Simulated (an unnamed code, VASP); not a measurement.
# AlCu3: VASP beside the unnamed code

```
CELL_PARAMETERS angstrom
2.74855 0.00000 0.00000
0.00000 3.44411 0.00000
0.00000 0.00000 5.32790
ATOMIC_POSITIONS crystal
Al 0.50000 0.50000 0.00000
Cu 0.00000 0.00000 0.74627
Cu 0.00000 0.00000 0.25373
Cu 0.50000 0.50000 0.50000
```

Alike in both runs: functional PBE; k mesh 18 × 12 × 10; occupations gaussian, width 0.1 eV; no spin polarisation.

The unnamed code relaxed the structure, and its values are those at the end. VASP's run is a single point on that final structure, the one shown.

```csv
,VASP,unnamed code
version,VASP 6.6.1,unnamed code
potentials or method,"VASP PAW PBE potentials, release 64 (Al, Cu), cutoff 520 eV","scalar-relativistic, plane waves, PAW"
valence electrons in the cell,36,60
```

```csv
,VASP,unnamed code,unnamed code less VASP
gap on the k mesh at the Fermi level (eV),none,none,-
pressure (GPa),0.4,0.0,-0.44
```

A gap of «none» marks a metal or a gap that the smearing closes. VASP's potentials hold 36 valence electrons a cell and the unnamed code's 60, so a difference there can come from the potentials and not from the codes.

Run times:

- unnamed code: 153 s of wall time on 1 thread of an Intel Xeon 6975P-C (Granite Rapids), started by `dft run input.yaml --threads 1 --pin off --max-ram 2560MiB --backend cpu --events-out ev --progress --plain --runs-dir out`.

Each time is that of a single run on a shared host, so it is rough. The unnamed code's time covers its whole relaxation, of 7 steps. The unnamed code was a development build. These times show the scale of the cost.
